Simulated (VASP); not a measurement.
Here is a VASP 6.6.1 calculation.

File INCAR:

```
SYSTEM = Ge
  PREC = Accurate
  ENCUT = 410
  EDIFF = 1E-8
  ISMEAR = -1
  SIGMA = 0.05
  LREAL = .False.
  LASPH = .True.
  NELM = 120
  ALGO = Normal
  ISIF = 2
  LWAVE = .False.
  LCHARG = .False.
  LEFG = .True.
  NBANDS = 21
  GGA_COMPAT = .False.
```

The input KPOINTS:

```
regular mesh
0
Gamma
  11 11 11
  0 0 0
```

The input POSCAR:

```
Ge
1.0
    0.0000000000      2.8809982239      2.8809982239
    2.8809982239      0.0000000000      2.8809982239
    2.8809982239      2.8809982239      0.0000000000
Ge
2
Direct
    0.0000000000      0.0000000000      0.0000000000
    0.2500000000      0.2500000000      0.2500000000
```

Potentials or basis: VASP PAW LDA potentials, release 64 (Ge_d).

Command:

```sh
$ cat potpaw_LDA.64/Ge_d/POTCAR > POTCAR
$ mpirun -np 1 vasp_std > vasp.out
```

Question: What does it give for the pressure?

Answer: -4.7 GPa.

Question: Predict the band gap on the k mesh.

Answer: Zero (bands 14 and 15 overlap by 0.08 eV).

Caveat: the cell stands under tension; semilocal functionals underestimate gaps, and a narrow one can read as zero.

Timing: the VASP run behind this (2 atoms in its input) took 28 s of wall time on one MPI rank of Intel Xeon 8481C. The host was shared with other jobs, which can slow a run.
